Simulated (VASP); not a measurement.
A run of VASP 6.6.1 is set up as follows.

Contents of INCAR:

```
PREC = Accurate ; ENCUT = 500
EDIFF = 1E-6 ; ISMEAR = 0
SIGMA = 0.1 ; LREAL = False
LASPH = True ; NELM = 200
ALGO = Normal ; ISIF = 2
LWAVE = False ; LCHARG = False
ISPIN = 2 ; MAGMOM = 2 -2 0 0
LORBIT = 11 ; LMAXMIX = 4
LDAU = True ; LDAUTYPE = 2
LDAUL = 2 -1 ; LDAUU = 4.38 0
LDAUJ = 0 0 ; LDAUPRINT = 1
GGA = PE ; NBANDS = 32
GGA_COMPAT = False
```

KPOINTS

```
regular mesh
0
Gamma
  12 12 6
```

File POSCAR:

```
MoSe
1.0
    0.0000000000      2.9016121386      2.9016121386
    5.8032242772      2.9016121386      2.9016121386
    5.8032242772      5.8032242772      0.0000000000
Mo Se
2 2
Direct
    0.0000000000      0.0000000000      1.0000000000
    0.0000000000      0.0000000000      0.5000000000
    0.5000000000      0.5000000000      0.0000000000
    0.5000000000      0.5000000000      0.5000000000
```

Potentials or basis: VASP PAW PBE potentials, release 64 (Mo_sv, Se).

Command:

```sh
$ cat potpaw_PBE.64/Mo_sv/POTCAR potpaw_PBE.64/Se/POTCAR > POTCAR
$ mpirun -np 1 vasp_std > vasp.out
```

Q: Estimate the site moments.

A: Mo +3.58, -3.58; Se +0.04, -0.04 μB.

Q: Estimate the net moment.

A: 0.00 μB per cell.

Stress tensor (GPa, compression positive):
```
-5.17  0.00  0.00
 0.00 -4.75  0.00
 0.00  0.00 -4.75
```

Caveat: the cell stands under tension.

Cost: the PBE+U single point behind this (4 atoms in its input) took 22 min on one MPI rank of Intel Xeon 6975P-C (Granite Rapids). The host was shared with other jobs.
